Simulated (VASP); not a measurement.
A run of VASP 6.6.1 is set up as follows.

File POSCAR:

```
Fe
1.0
   -1.3650158294      1.3650158294      1.3650158294
    1.3650158294     -1.3650158294      1.3650158294
    1.3650158294      1.3650158294     -1.3650158294
Fe
1
Direct
    0.0000000000      0.0000000000      0.0000000000
```

INCAR.step1

```
SYSTEM = Fe
PREC = Accurate
ENCUT = 520
ISMEAR = -1
SIGMA = 0.1
LREAL = .FALSE.
LASPH = .TRUE.
NELM = 60
NBANDS = 10
GGA = PE
ALGO = Normal
EDIFF = 1E-4
LWAVE = .TRUE.
LCHARG = .FALSE.
```

File INCAR.step2:

```
SYSTEM = Fe
PREC = Accurate
ENCUT = 520
EDIFF = 1E-7
ISMEAR = -1
SIGMA = 0.1
LREAL = .FALSE.
LASPH = .TRUE.
NELM = 60
ALGO = Normal
ISIF = 2
LWAVE = .FALSE.
LCHARG = .FALSE.
METAGGA = R2SCAN
LMIXTAU = .TRUE.
NBANDS = 10
ISTART = 1
```

Contents of KPOINTS:

```
Automatic mesh
0
G
  16 16 16
  0 0 0
```

Potentials or basis: VASP PAW PBE potentials, release 64 (Fe).

Command:

```bash
$ cat potpaw_PBE.64/Fe/POTCAR > POTCAR
$ cp INCAR.step1 INCAR
$ mpirun -np 1 vasp_std > vasp.out
$ cp INCAR.step2 INCAR
$ mpirun -np 1 vasp_std > vasp.out
```

Estimate the band gap on the k mesh.

zero (band 4 reaches 7.99 eV, above the bottom of band 5 at 5.86 eV).

What does it give for the pressure?

0.7 GPa.

Caveat: the PAW data sets were made with another functional, which shifts forces and pressure a little; the run has no spin polarisation. Spin polarisation is off, so any magnetic state and its effect on volume and gap are missing.

The r2SCAN single point behind this needed 89 s on one MPI rank of Intel Xeon 8259CL. The host was shared with other jobs, which can slow a run.
